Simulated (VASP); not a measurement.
# ZrC (Fm-3m) in VASP: further runs

Aim: see how the results for ZrC move with the level of theory and the settings. Levels: PBEsol, r2SCAN. Tasks: single point, relaxation of cell and atoms.

All numbers are computed with VASP 6.6.1; they aren't measurements. Logs are shortened: lines on timing, memory, paths and dates and some standing lists are left out, and cuts for length are marked.

### Step 1. The cell of the first run

Symmetry: Fm-3m, No. 225, cubic system. The conventional cell has a = 4.730 Å, b = 4.730 Å, c = 4.730 Å, α = 90.00°, β = 90.00°, γ = 90.00°. Within 3.1 Å of Zr (site symmetry m-3m) lie 6 C at 2.37 Å. C (site symmetry m-3m) has 6 Zr at 2.37 Å within 3.1 Å.

### Step 2. Single point, PBEsol

The input, INCAR:

```
SYSTEM = ZrC
  PREC = Accurate
  ENCUT = 600
  EDIFF = 1E-6
  ISMEAR = 0
  SIGMA = 0.1
  LREAL = .FALSE.
  LASPH = .TRUE.
  NELM = 120
  ALGO = Normal
  ISIF = 2
  LWAVE = .FALSE.
  LCHARG = .FALSE.
  GGA = PS
  NBANDS = 15
  GGA_COMPAT = .FALSE.
```

The input, KPOINTS:

```
Automatic mesh
0
G
  6 6 6
  0 0 0
```

The input, POSCAR:

```
ZrC
1.0
    0.0000000000      2.3650000000      2.3650000000
    2.3650000000      0.0000000000      2.3650000000
    2.3650000000      2.3650000000      0.0000000000
Zr C
1 1
Direct
    0.0000000000      0.0000000000      0.0000000000
    0.5000000000      0.5000000000      0.5000000000
```

Potentials or basis: VASP PAW PBE potentials, release 64 (Zr_sv, C).

Command:

```sh
> cat potpaw_PBE.64/Zr_sv/POTCAR potpaw_PBE.64/C/POTCAR > POTCAR
> mpirun -np 1 vasp_std > vasp.out
```

OUTCAR:

```text
SYSTEM = ZrC
   PREC = Accurate
   ENCUT = 600
   EDIFF = 1E-6
   ISMEAR = 0
   LREAL = .FALSE.
   LASPH = .TRUE.
   NELM = 120
   ISIF = 2
   GGA = PS

 ion  position               nearest neighbor table
   1  0.000  0.000  0.000-   2 2.37   2 2.37   2 2.37   2 2.37   2 2.37   2 2.37
   2  0.500  0.500  0.500-   1 2.37   1 2.37   1 2.37   1 2.37   1 2.37   1 2.37

  LATTYP: Found a face centered cubic cell.
 ALAT       =     4.7300000000

  Lattice vectors:

 A1 = (   0.0000000000,   2.3650000000,   2.3650000000)
 A2 = (   2.3650000000,   0.0000000000,   2.3650000000)
 A3 = (   2.3650000000,   2.3650000000,   0.0000000000)

Analysis of symmetry for initial positions (statically):
=====================================================================
 Subroutine PRICEL returns:
 Original cell was already a primitive cell.

 Routine SETGRP: Setting up the symmetry group for a
 face centered cubic supercell.

 Subroutine GETGRP returns: Found 48 space group operations
 (whereof 48 operations were pure point group operations)
 out of a pool of 48 trial point group operations.

The static configuration has the point symmetry O_h .

Analysis of symmetry for dynamics (positions and initial velocities):
=====================================================================
 Subroutine PRICEL returns:
 Original cell was already a primitive cell.

 Routine SETGRP: Setting up the symmetry group for a
 face centered cubic supercell.

 Subroutine GETGRP returns: Found 48 space group operations
 (whereof 48 operations were pure point group operations)
 out of a pool of 48 trial point group operations.

The dynamic configuration has the point symmetry O_h .

 Subroutine INISYM returns: Found 48 space group operations
 (whereof 48 operations are pure point group operations),
 and found     1 'primitive' translations

----------------------------------------------------------------------------------------

                                     Primitive cell

  volume of cell :      26.4560

  direct lattice vectors                    reciprocal lattice vectors
     0.000000000  2.365000000  2.365000000    -0.211416490  0.211416490  0.211416490
     2.365000000  0.000000000  2.365000000     0.211416490 -0.211416490  0.211416490
     2.365000000  2.365000000  0.000000000     0.211416490  0.211416490 -0.211416490

  length of vectors
     3.344615075  3.344615075  3.344615075     0.366184103  0.366184103  0.366184103

  position of ions in fractional coordinates (direct lattice)
     0.000000000  0.000000000  0.000000000
     0.500000000  0.500000000  0.500000000

  ion indices of the primitive-cell ions
   primitive index   ion index
                 1           1
                 2           2

----------------------------------------------------------------------------------------

 KPOINTS: Automatic mesh

Automatic generation of k-mesh.
 Grid dimensions read from file:
 generate k-points for:    6    6    6

 Generating k-lattice:

  Cartesian coordinates                     Fractional coordinates (reciprocal lattice)
    -0.035236082  0.035236082  0.035236082     0.166666667  0.000000000  0.000000000
     0.035236082 -0.035236082  0.035236082     0.000000000  0.166666667  0.000000000
     0.035236082  0.035236082 -0.035236082     0.000000000  0.000000000  0.166666667

  Length of vectors
     0.061030684  0.061030684  0.061030684

  Shift w.r.t. Gamma in fractional coordinates (k-lattice)
     0.000000000  0.000000000  0.000000000

 Subroutine IBZKPT returns following result:
 ===========================================

 Found     16 irreducible k-points:

 Following reciprocal coordinates:
            Coordinates               Weight
  0.000000  0.000000  0.000000      1.000000
  0.166667  0.000000  0.000000      8.000000
  0.333333  0.000000  0.000000      8.000000
  0.500000  0.000000  0.000000      4.000000
  0.166667  0.166667  0.000000      6.000000
  0.333333  0.166667  0.000000     24.000000
[... 8 lines left out ...]
 -0.333333  0.333333  0.166667     24.000000
 -0.333333  0.500000  0.166667     12.000000
   k-points           NKPTS =     16   k-points in BZ     NKDIM =     16   number of bands    NBANDS=     15
   number of dos      NEDOS =    301   number of ions     NIONS =      2
   total plane-waves  NPLWV =  21952
   dimension x,y,z NGX =    28 NGY =   28 NGZ =   28
   dimension x,y,z NGXF=    56 NGYF=   56 NGZF=   56
   ions per type =               1   1
   NGX,Y,Z   is equivalent  to a cutoff of  13.92, 13.92, 13.92 a.u.
   NGXF,Y,Z  is equivalent  to a cutoff of  27.84, 27.84, 27.84 a.u.
 SYSTEM =  ZrC
   PREC   = accura    normal or accurate (medium, high low for compatibility)
   ISTART =      0    job   : 0-new  1-cont  2-samecut
   ICHARG =      2    charge: 1-file 2-atom 10-const
   ISPIN  =      1    spin polarized calculation?
   LNONCOLLINEAR =      F non collinear calculations
   LSORBIT =      F    spin-orbit coupling
   LASPH  =      T    aspherical Exc in radial PAW
   ENCUT  =  600.0 eV  44.10 Ry    6.64 a.u.   6.68  6.68  6.68*2*pi/ulx,y,z
   NELM   =    120;   NELMIN=  2; NELMDL= -5     # of ELM steps
   EDIFF  = 0.1E-05   stopping-criterion for ELM
   LREAL  =      F    real-space projection
   EDIFFG = 0.1E-04   stopping-criterion for IOM
   NSW    =      0    number of steps for IOM
   IBRION =     -1    ionic relax: 0-MD 1-quasi-New 2-CG
   NFREE  =      0    steps in history (QN), initial steepest desc. (CG)
   ISIF   =      2    stress and relaxation
   ISYM   =      2    0-nonsym 1-usesym 2-fastsym
   POTIM  = 0.5000    time-step for ionic-motion
   TEBEG  =    0.0;   TEEND  =   0.0 temperature during run
   PSTRESS=    0.0 pullay stress
   NELECT =      16.0000    total number of electrons
   NUPDOWN=      -1.0000    fix difference up-down
   EMIN   =  10.00;   EMAX   =-10.00  energy-range for DOS
   EFERMI =   0.00;   METHOD = LEGACY
   ISMEAR =     0;   SIGMA  =   0.10  broadening in eV -4-tet -1-fermi 0-gaus
   EFERMI_NEDOS =   21; number of points for ismear=-14 and -15
   IALGO  =     38    algorithm
   IMIX   =      4    mixing-type and parameters
     AMIX     =   0.40;   BMIX     =  1.00
     AMIX_MAG =   1.60;   BMIX_MAG =  1.00
  volume/ion in A,a.u.               =      13.23        89.27
  Fermi-wavevector in a.u.,A,eV,Ry     =   1.384439  2.616209 26.077880  1.916670
  Thomas-Fermi vector in A             =   2.508943
   LORBIT       =      0    0 simple, 1 ext, 2 COOP (PROOUT), +10 PAW based schemes
   GGA     = PS    functional components
   LHFCALC =     F    Hartree Fock is set to
   AEXX    =    0.0000 exact exchange contribution
   IVDW    =     0    specifies the selected vdW correction
   LEPSILON=     F    determine dielectric tensor
   LRPA    =     F    only Hartree local field effects (RPA)
 non-spin polarized calculation
 Gauss-broadening in eV      SIGMA  =   0.10
  energy-cutoff  :      600.00
  volume of cell :       26.46
 maximum number of plane-waves:       899
   NGX = 13   NGY = 13   NGZ = 13

 number of electron      16.0000000 magnetization

 Free energy of the ion-electron system (eV)
  ---------------------------------------------------
  ext. energy  EPLUGINS =         0.00000000
  ---------------------------------------------------
  free energy    TOTEN  =       -20.53898301 eV

  energy without entropy =      -20.53828394  energy(sigma->0) =      -20.53863347

 E-fermi :   9.2056     XC(G=0): -12.1862

 val. band max:        9.0460491243   @ k =   0.1667   0.1667   0.0000
 cond. band min:       9.3388989247   @ k =   0.5000   0.5000   0.0000
 fundamental gap:      0.2928498003
 Fermi energy:         9.2056215055

 k-point     1 :       0.0000    0.0000    0.0000
  band No.  band energies     occupation
      1     -38.7746      2.00000
      2     -16.5274      2.00000
      3     -16.5274      2.00000
      4     -16.5274      2.00000
      5      -1.9289      2.00000
      6      10.2373      0.00000
      7      10.2373      0.00000
      8      10.2373      0.00000
      9      10.3254      0.00000
     10      10.3254      0.00000
     11      10.3254      0.00000
     12      12.0274      0.00000
     13      12.0274      0.00000
     14      16.3627      0.00000
     15      19.6226      0.00000

 k-point     2 :       0.1667    0.0000    0.0000
  band No.  band energies     occupation
      1     -38.7511      2.00000
      2     -16.7416      2.00000
      3     -16.5466      2.00000
      4     -16.5466      2.00000
      5      -1.3380      2.00000
      6       7.8679      2.00000
      7       8.4179      2.00000
      8       8.4179      2.00000
      9      11.0854      0.00000
     10      11.0854      0.00000
     11      11.5206      0.00000
     12      14.3389      0.00000
     13      14.3389      0.00000
     14      17.4861      0.00000
     15      21.1116      0.00000

 k-point     3 :       0.3333    0.0000    0.0000
  band No.  band energies     occupation
      1     -38.7038      2.00000
      2     -17.1455      2.00000
      3     -16.5846      2.00000
      4     -16.5846      2.00000
      5       0.0631      2.00000
      6       5.3745      2.00000
      7       6.9242      2.00000
      8       6.9242      2.00000
      9      12.6004      0.00000
     10      12.6004      0.00000
     11      12.6883      0.00000
     12      17.4774      0.00000
     13      17.4774      0.00000
     14      17.8684      0.00000
     15      22.9004      0.00000
[... 199 lines left out ...]
 k-point    15 :      -0.3333    0.3333    0.1667
  band No.  band energies     occupation
      1     -38.6565      2.00000
      2     -17.1330      2.00000
      3     -16.9142      2.00000
      4     -16.7265      2.00000
      5       0.1950      2.00000
      6       5.6623      2.00000
      7       6.8786      2.00000
      8       7.1308      2.00000
      9      12.4712      0.00000
     10      12.6303      0.00000
     11      14.6258      0.00000
     12      16.7353      0.00000
     13      17.1021      0.00000
     14      20.6260      0.00000
     15      22.6786      0.00000

 k-point    16 :      -0.3333    0.5000    0.1667
  band No.  band energies     occupation
      1     -38.6487      2.00000
      2     -17.1195      2.00000
      3     -16.9066      2.00000
      4     -16.8131      2.00000
      5      -0.2493      2.00000
      6       7.0053      2.00000
      7       7.0201      2.00000
      8       7.2342      2.00000
      9      11.0928      0.00000
     10      13.7817      0.00000
     11      14.8224      0.00000
     12      15.4152      0.00000
     13      16.7338      0.00000
     14      21.3579      0.00000
     15      21.5775      0.00000

------------------------ aborting loop because EDIFF is reached ----------------------------------------

  FORCE on cell =-STRESS in cart. coord.  units (eV):
  Direction    XX          YY          ZZ          XY          YZ          ZX
  --------------------------------------------------------------------------------------
  -------------------------------------------------------------------------------------
  Total       -1.3450119     -1.3450119     -1.3450119     -0.0000000     -0.0000000      0.0000000
  in kB      -81.4541625    -81.4541625    -81.4541625     -0.0000000     -0.0000000      0.0000000
  external PRESSURE =     -81.4541625 kB  Pullay stress =       0.0000000 kB

 VOLUME and BASIS-vectors are now :
 -----------------------------------------------------------------------------
  energy-cutoff  :      600.00
  volume of cell :       26.46
      direct lattice vectors                 reciprocal lattice vectors
     0.000000000  2.365000000  2.365000000    -0.211416490  0.211416490  0.211416490
     2.365000000  0.000000000  2.365000000     0.211416490 -0.211416490  0.211416490
     2.365000000  2.365000000  0.000000000     0.211416490  0.211416490 -0.211416490

 POSITION                                       TOTAL-FORCE (eV/Angst)
 -----------------------------------------------------------------------------------
      0.00000      0.00000      0.00000        -0.000000      0.000000      0.000000
      2.36500      2.36500      2.36500         0.000000     -0.000000     -0.000000
 -----------------------------------------------------------------------------------
    total drift:                                0.000000      0.000000      0.000000

  FREE ENERGIE OF THE ION-ELECTRON SYSTEM (eV)
  ---------------------------------------------------
  free  energy   TOTEN  =       -20.5389830079 eV

  energy  without entropy=      -20.5382839356  energy(sigma->0) =      -20.53863347
```

Wall time 9.7 s (1 thread of Intel Xeon 8259CL, shared host); peak memory 0.16 GiB.

What came out:

```
Free energy            : -20.5390 eV
Pressure               : -8.1 GPa
Band gap on the k mesh : zero (bands 8 and 9 overlap by 1.21 eV)
```

Caveat: the k points lie up to 0.38 Å⁻¹ apart, too coarse for converged energies and pressures of a metal; the PAW data sets were made with another functional, which shifts forces and pressure a little.

### Step 3. Single point, PBEsol

This run uses another cell than the first one, of 12.72 Å³/atom.

The input, INCAR:

```
PREC     = Accurate       # precision mode
ENCUT    = 600            # plane-wave cutoff, eV
EDIFF    = 1E-6           # SCF threshold, eV
ISMEAR   = 0              # smearing method
SIGMA    = 0.1            # smearing width, eV
LREAL    = F              # projectors in reciprocal space
LASPH    = T              # aspherical terms in the spheres
NELM     = 120            # most SCF steps
ALGO     = Normal         # electronic algorithm
ISIF     = 2              # what is computed and relaxed
LWAVE    = F              # write WAVECAR
LCHARG   = F              # write CHGCAR
GGA      = PS             # functional
NBANDS   = 15             # bands
GGA_COMPAT= F
```

The input, KPOINTS:

```
regular mesh
0
Gamma
  16 16 16
```

The input, POSCAR:

```
ZrC
1.0
    0.0000000000      2.3345629349      2.3345629349
    2.3345629349      0.0000000000      2.3345629349
    2.3345629349      2.3345629349      0.0000000000
Zr C
1 1
Direct
    0.0000000000      0.0000000000      0.0000000000
    0.5000000000      0.5000000000      0.5000000000
```

Potentials or basis: VASP PAW PBE potentials, release 64 (Zr_sv, C).

Command:

```sh
> cat potpaw_PBE.64/Zr_sv/POTCAR potpaw_PBE.64/C/POTCAR > POTCAR
> mpirun -np 1 vasp_std > vasp.out
```

Wall time 61 s (1 thread of Intel Xeon 8259CL, shared host); peak memory 0.21 GiB.

The run converged. Its results:

| Quantity | Value |
| --- | --- |
| Free energy | -20.5744 eV |
| Pressure | 0.3 GPa |
| Band gap on the k mesh | zero (bands 8 and 9 overlap by 1.33 eV) |

Levels at points of the mesh, in eV from the Fermi level:
| k point | band 4 | band 5 | band 6 | band 7 | band 8 | band 9 | band 10 | band 11 | band 12 | band 13 |
| --- | --- | --- | --- | --- | --- | --- | --- | --- | --- | --- |
| (0.00, 0.00, 0.00) | -25.61 | -11.34 | 0.97 | 0.97 | 0.97 | 1.08 | 1.08 | 1.08 | 2.88 | 2.88 |
| (0.50, 0.00, 0.00) | -25.69 | -8.11 | -5.40 | -2.99 | -2.99 | 4.62 | 4.62 | 5.48 | 6.58 | 10.44 |
| (0.50, 0.50, 0.00) | -25.92 | -10.17 | -2.01 | -1.86 | 0.11 | 0.11 | 4.59 | 5.84 | 5.84 | 8.32 |

Caveat: the PAW data sets were made with another functional, which shifts forces and pressure a little.

### Step 4. Single point, PBEsol

This run uses another cell than the first one, of 12.72 Å³/atom.

The input, INCAR:

```
SYSTEM = ZrC
PREC = Accurate
ENCUT = 600
EDIFF = 1E-6
ISMEAR = 0
SIGMA = 0.1
LREAL = .FALSE.
LASPH = .TRUE.
NELM = 120
ALGO = Normal
ISIF = 2
LWAVE = .FALSE.
LCHARG = .FALSE.
GGA = PS
NBANDS = 15
GGA_COMPAT = .FALSE.
```

The input, KPOINTS:

```
Automatic mesh
0
G
  16 16 16
  0 0 0
```

POSCAR is that of step 3.

Command:

```sh
> cat potpaw_PBE.64/Zr_sv/POTCAR potpaw_PBE.64/C/POTCAR > POTCAR
> mpirun -np 1 vasp_std > vasp.out
```

Wall time 59 s (1 thread of Intel Xeon 8259CL, shared host); peak memory 0.21 GiB.

It converged, with:

| Quantity | Value |
| --- | --- |
| Free energy | -20.5744 eV |
| Pressure | 0.3 GPa |
| Band gap on the k mesh | zero (bands 8 and 9 overlap by 1.33 eV) |

Levels at points of the mesh, in eV from the Fermi level:
```
           k point  band 6  band 7  band 8  band 9  band 10  band 11
(0.00, 0.00, 0.00)    0.97    0.97    0.97    1.08     1.08     1.08
(0.50, 0.00, 0.00)   -5.40   -2.99   -2.99    4.62     4.62     5.48
(0.50, 0.50, 0.00)   -2.01   -1.86    0.11    0.11     4.59     5.84
```

Caveat: the PAW data sets were made with another functional, which shifts forces and pressure a little.

### Step 5. Single point, r2SCAN

This run uses another cell than the first one, of 12.72 Å³/atom.

POSCAR is that of step 4.

The input, INCAR.step1:

```
  ALGO = Normal
  EDIFF = 1E-5
  ENCUT = 660
  GGA = PE
  GGA_COMPAT = False
  ISMEAR = 0
  LASPH = True
  LCHARG = False
  LREAL = False
  LWAVE = True
  NBANDS = 15
  NELM = 120
  PREC = Accurate
  SIGMA = 0.1
```

The input, INCAR.step2:

```
  ALGO = Normal
  EDIFF = 1E-6
  ENCUT = 660
  GGA_COMPAT = False
  ISIF = 2
  ISMEAR = 0
  ISTART = 1
  LASPH = True
  LCHARG = False
  LMIXTAU = True
  LREAL = False
  LWAVE = False
  METAGGA = R2SCAN
  NBANDS = 15
  NELM = 120
  PREC = Accurate
  SIGMA = 0.1
```

The input, KPOINTS:

```
k-points
0
Gamma
  16 16 16
```

Command:

```sh
> cat potpaw_PBE.64/Zr_sv/POTCAR potpaw_PBE.64/C/POTCAR > POTCAR
> cp INCAR.step1 INCAR
> mpirun -np 1 vasp_std > vasp.out
> cp INCAR.step2 INCAR
> mpirun -np 1 vasp_std > vasp.out
```

It took 4.8 min on 1 thread of Intel Xeon 8259CL, shared host; peak memory 0.22 GiB.

It converged, with:

* Free energy: -34.7106 eV
* Pressure: 6.7 GPa
* Band gap on the k mesh: zero (bands 8 and 9 overlap by 1.33 eV)

Levels at points of the mesh, in eV from the Fermi level:
| k point | band 5 | band 6 | band 7 | band 8 | band 9 | band 10 | band 11 | band 12 |
| --- | --- | --- | --- | --- | --- | --- | --- | --- |
| (0.00, 0.00, 0.00) | -12.11 | 0.92 | 0.92 | 0.92 | 1.32 | 1.32 | 1.32 | 3.02 |
| (0.50, 0.00, 0.00) | -8.90 | -5.56 | -3.18 | -3.18 | 4.92 | 4.92 | 5.84 | 7.06 |
| (0.50, 0.50, 0.00) | -11.00 | -2.18 | -1.70 | 0.02 | 0.02 | 4.73 | 6.13 | 6.13 |

Caveat: the cell stands under pressure; the PAW data sets were made with another functional, which shifts forces and pressure a little.

[end of part 1 of 2]

The gap in the log of VASP goes by the Fermi energy; the results here count the filled bands.